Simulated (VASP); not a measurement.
A run of VASP 6.6.1:

File INCAR:

```
SYSTEM = Mo
ALGO     = Normal         ! electronic algorithm
EDIFF    = 1E-6           ! SCF threshold, eV
ENCUT    = 500            ! plane-wave cutoff, eV
GGA      = PE             ! functional
GGA_COMPAT= .False.      
ISIF     = 2              ! what is computed and relaxed
ISMEAR   = 0              ! smearing method
LASPH    = .True.         ! aspherical terms in the spheres
LCHARG   = .True.         ! write CHGCAR
LELF     = .True.         ! ELF
LREAL    = .False.        ! projectors in reciprocal space
LVHAR    = .True.       
LWAVE    = .False.        ! write WAVECAR
NBANDS   = 13             ! bands
NELM     = 120            ! most SCF steps
PREC     = Accurate       ! precision mode
SIGMA    = 0.1            ! smearing width, eV
```

File KPOINTS:

```
k-points
0
Gamma
  18 18 18
  0 0 0
```

Contents of POSCAR:

```
Mo
1.0
   -1.5802005317      1.5802005317      1.5802005317
    1.5802005317     -1.5802005317      1.5802005317
    1.5802005317      1.5802005317     -1.5802005317
Mo
1
Direct
    0.0000000000      0.0000000000      0.0000000000
```

Potentials or basis: VASP PAW PBE potentials, release 64 (Mo_sv).

The run is started by

```sh
$ cat potpaw_PBE.64/Mo_sv/POTCAR > POTCAR
$ mpirun -np 1 vasp_std > vasp.out
```

Hardware: 1 thread of Intel(R) Xeon(R) Processor (Emerald Rapids), with other jobs on the host.

Task: How long does it take, and how much memory?

Result: Run time: 25 s on 1 thread of Intel(R) Xeon(R) Processor (Emerald Rapids), with other jobs on the host, peak memory 0.15 GiB. Counts: scf iterations 11, k points 195.
